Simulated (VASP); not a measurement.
PbS: single point with r2SCAN

PbS:

```
Pb S
1.0
     0.00000    2.98724    2.98724
     2.98724    0.00000    2.98724
     2.98724    2.98724    0.00000
Pb S
1 1
Direct
  0.00000 0.00000 0.00000
  0.50000 0.50000 0.50000
```

```json
{
 "Program": "VASP 6.6.1",
 "Task": "single point",
 "Functional": "r2SCAN",
 "Potentials or basis": "VASP PAW PBE potentials, release 64 (Pb_d, S)",
 "Cutoff": "550 eV",
 "k mesh": "8 × 8 × 8",
 "Occupations": "gaussian, width 0.01 eV",
 "Spin": "no spin polarisation"
}
```

The pressure is 0.0 GPa. The band gap on the k mesh is 0.70 eV.

Levels at points of the mesh, in eV from the valence-band top:
```csv
k point,band 7,band 8,band 9,band 10,band 11,band 12,band 13,band 14
"(0.00, 0.00, 0.00)",-6.13,-2.20,-2.20,-2.20,5.51,5.51,5.51,7.21
"(0.50, 0.00, 0.00)",-8.96,-1.81,-1.81,0.00,0.70,2.25,2.25,9.16
"(0.50, 0.50, 0.00)",-7.31,-5.17,-3.45,-3.45,4.26,5.95,6.02,6.02
```

It took 75 s on 1 thread of Intel Xeon 8259CL, on a shared host, peak memory 0.2 GiB.

Caveat: the PAW data sets were made with another functional, which shifts forces and pressure a little; spin-orbit coupling is left out, which moves the levels of the heavy elements. A k mesh can miss the band edges.
